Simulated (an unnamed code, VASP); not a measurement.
## Two plane-wave programs on Be

```
CELL_PARAMETERS angstrom
2.25153 0.00000 0.00000
-1.12576 1.94988 0.00000
0.00000 0.00000 3.55948
ATOMIC_POSITIONS crystal
Be 0.66667 0.33333 0.75000
Be 0.33333 0.66667 0.25000
```

Change from the starting cell: the structure that the rattled trigonal selenium type (P3_121, No. 152) fell into.

Alike in both runs: task relaxation of cell and atoms; functional PBEsol; k mesh 27 × 27 × 16; occupations gaussian, width 0.1 eV; no spin polarisation.

|  | VASP | unnamed code |
| --- | --- | --- |
| version | VASP 6.6.1 | unnamed code |
| potentials or method | VASP PAW PBE potentials, release 64 (Be) | scalar-relativistic, plane waves, PAW |
| plane-wave cutoff (eV) | 600 | 420 |
| valence electrons in the cell | 4 | 4 |

```csv
,VASP,unnamed code,unnamed code less VASP
"gap on the k mesh at the Fermi level, each at its own relaxed structure (eV)",none,none,-
relaxed volume (Å³/atom),7.86,7.84,-0.024
relaxed length of the cell vector where the two differ most in proportion (Å),3.556,3.552,-0.0036
```

VASP's potentials were made for PBE, not for PBEsol. A gap of «none» marks a metal or a gap that the smearing closes.
